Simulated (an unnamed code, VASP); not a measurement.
# W in VASP and in the unnamed code

```
W
1.0
    -1.63598    1.59944    1.59944
     1.59944   -1.63598    1.59944
     1.59944    1.59944   -1.63598
W
1
Cartesian
  0.0000 0.0000 0.0000
```

Change from the starting cell: equal engineering shear yz, xz and xy -0.0233, equal normal strain along x, y and z +0.0200.

Alike in both runs: task single point; functional LDA; k mesh 20 × 20 × 20; occupations gaussian, width 0.15 eV; no spin polarisation.

|  | VASP | unnamed code |
| --- | --- | --- |
| version | VASP 6.6.1 | unnamed code |
| potentials or method | VASP PAW LDA potentials, release 64 (W_sv) | scalar-relativistic, plane waves, PAW |
| plane-wave cutoff (eV) | 520 | 420 |
| valence electrons in the cell | 14 | 14 |

The unnamed code gave:

```
gap on the k mesh at the Fermi level (eV)                     : none
pressure (GPa)                                                : -17.4
traceless stress, the component that is largest in VASP (GPa) : 3.10
```

**Question.** What did VASP give for the same quantities?

**Answer.** gap on the k mesh at the Fermi level (eV): none; pressure (GPa): -15.9; traceless stress, the component that is largest in VASP (GPa): 3.15.

The unnamed code warns that its potentials were made for another functional, while VASP's fit it. LDA's correlation is that of Perdew and Zunger in VASP and of Perdew and Wang (1992) in the unnamed code. A gap of «none» marks a metal or a gap that the smearing closes.

Spin-orbit coupling is off throughout.

Run times:

|  | VASP | unnamed code |
| --- | --- | --- |
| wall time | not given | 9.1 s |
| run on | 1 core | 1 thread |
| processor | AMD EPYC 9R45 (Zen 5) | Arm Neoverse V1 |
| launch command | `mpirun -np 1 vasp_std > vasp.out` | `dft run input.yaml --threads 1 --pin off --max-ram 2048MiB --backend cpu --events-out ev --progress --plain --runs-dir out` |

Each time is that of a single run on a host shared with other jobs, which can slow it. A time includes anything else that the run computed. The unnamed code was a development build. These times show the scale of the cost.
